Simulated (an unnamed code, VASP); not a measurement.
# One calculation of InSe, two programs

```
In Se
1.0
     5.74189   -2.06238   -0.13064
     5.74189    2.06238   -0.13064
    -1.66235    0.00000    5.46037
In Se
2 2
Cartesian
  10.1192 0.0000 0.1665
  -0.2978 0.0000 5.0326
  6.5777 0.0000 3.6023
  3.2438 0.0000 1.5968
```

Change from the starting cell: mode 4 frozen in at +0.108 Å and mode 10 at +0.000 Å (largest displacements).

Alike in both runs: task single point; functional PBE; k mesh 8 × 8 × 6; occupations gaussian, width 0.05 eV; no spin polarisation.

|  | VASP | unnamed code |
| --- | --- | --- |
| version | VASP 6.6.1 | unnamed code |
| potentials or method | VASP PAW PBE potentials, release 64 (In_d, Se) | scalar-relativistic, plane waves, PAW |
| plane-wave cutoff (eV) | 520 | 420 |
| valence electrons in the cell | 38 | 58 |

VASP gave:

- gap on the k mesh at the Fermi level (eV): 0.97
- least direct gap on the mesh (eV): 1.12
- pressure (GPa): -0.4
- traceless stress, the component that is largest in VASP (GPa): -0.34
- rms of the force components (eV/Å): 0.085

**Question.** Which values does the unnamed code return?

**Answer.** gap on the k mesh at the Fermi level (eV): 0.98; least direct gap on the mesh (eV): 1.13; pressure (GPa): -0.5; traceless stress, the component that is largest in VASP (GPa): -0.34; rms of the force components (eV/Å): 0.085.

Atom by atom the forces differ by 0.007 eV/Å (rms over components). VASP's potentials hold 38 valence electrons a cell and the unnamed code's 58, so a difference there can come from the potentials and not from the codes.

Time and hardware:

|  | VASP | unnamed code |
| --- | --- | --- |
| wall time | not given | 28 s |
| run on | 1 core | 2 threads |
| processor | Intel Xeon Platinum 8488C (Sapphire Rapids) | Arm Neoverse N1 |
| launch command | `mpirun -np 1 vasp_std > vasp.out` | `dft run input.yaml --threads 2 --pin off --max-ram 4096MiB --backend cpu --events-out ev --progress --plain --runs-dir out` |

Each run was timed once on a host shared with other jobs, which can slow it. A run may also have computed things that aren't shown. The unnamed code was a development build. These times show the scale of the cost.
